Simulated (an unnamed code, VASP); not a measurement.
## SnO: VASP beside the unnamed code

INCAR

```
ALGO = Normal
DIPOL = 0.5 0.5 0.401
EDIFF = 1E-6
ENCUT = 520
GGA = PE
GGA_COMPAT = False
IDIPOL = 3
ISIF = 2
ISMEAR = 0
IVDW = 12
LASPH = True
LCHARG = False
LDIPOL = True
LREAL = False
LWAVE = False
NBANDS = 50
NELM = 120
NELMDL = -8
PREC = Accurate
SIGMA = 0.05
```

File KPOINTS:

```
k-points
0
Gamma
  7 8 1
```

Contents of POSCAR:

```
SnO
1.0
    3.9397224397      0.0000000000      0.0000000000
    0.0000000000      3.3762906050      0.0000000000
    0.0000000000      0.0000000000     22.8268132960
Sn O
4 4
Direct
    0.1289478484      0.2500000000      0.3138154483
    0.6289478484      0.7500000000      0.1971365841
   -0.1210521516      0.2500000000      0.6057268317
    0.3789478484      0.7500000000      0.4890479675
    0.4310521516      0.7500000000      0.2846288212
   -0.0689478484      0.2500000000      0.2263232112
    0.1810521516      0.7500000000      0.5765402046
   -0.3189478484      0.2500000000      0.5182345946
```

Input for the unnamed code:

```yaml
crystal:
  lattice:
    - [3.9397224397, 0.0, 0.0]
    - [0.0, 3.376290605, 0.0]
    - [0.0, 0.0, 22.826813296]
  atoms:
    - { symbol: Sn, position: [0.1289478484, 0.25, 0.3138154483] }
    - { symbol: Sn, position: [0.6289478484, 0.75, 0.1971365841] }
    - { symbol: O, position: [0.4310521516, 0.75, 0.2846288212] }
    - { symbol: O, position: [-0.0689478484, 0.25, 0.2263232112] }
    - { symbol: Sn, position: [-0.1210521516, 0.25, 0.6057268317] }
    - { symbol: Sn, position: [0.3789478484, 0.75, 0.4890479675] }
    - { symbol: O, position: [0.1810521516, 0.75, 0.5765402046] }
    - { symbol: O, position: [-0.3189478484, 0.25, 0.5182345946] }
basis:
  ecutwfc: 420
kpoints:
  mp_grid: { grid: [7, 8, 1] }
hamiltonian:
  xc: pbe
  pseudopotentials: { kind: paw, paw: { folder: soft_1 } }
  dispersion: d3bj
scf:
  occupations: { method: gaussian, width: 0.05 }
output:
  forces: true
  eigenvalues: true
efield:
  axis: 3
  dipole_correction: true
  ramp_width: 0.04
```

Alike in both runs: task single point; functional PBE; dispersion D3(BJ); k mesh 7 × 8 × 1; occupations gaussian, width 0.05 eV; no spin polarisation.

|  | VASP | unnamed code |
| --- | --- | --- |
| version | VASP 6.6.1 | unnamed code |
| potentials or method | VASP PAW PBE potentials, release 64 (Sn_d, O) | scalar-relativistic, plane waves, PAW |
| plane-wave cutoff (eV) | 520 | 420 |
| valence electrons in the cell | 80 | 80 |

The unnamed code gave:

* gap on the k mesh at the Fermi level (eV): 2.31
* least direct gap on the mesh (eV): 2.69
* rms of the force components (eV/Å): 0.026

Question: Which values does VASP return?

Answer: gap on the k mesh at the Fermi level (eV): 2.29; least direct gap on the mesh (eV): 2.68; rms of the force components (eV/Å): 0.055.

Run times:

- unnamed code: 34 s of wall time on 2 threads of an Arm Neoverse N1, started by `dft run input.yaml --threads 2 --pin off --max-ram 6144MiB --backend cpu --events-out ev --progress --plain --runs-dir out`.

Each time is that of a single run on a shared host, so it is rough. A time includes anything else that the run computed. The unnamed code was a development build.
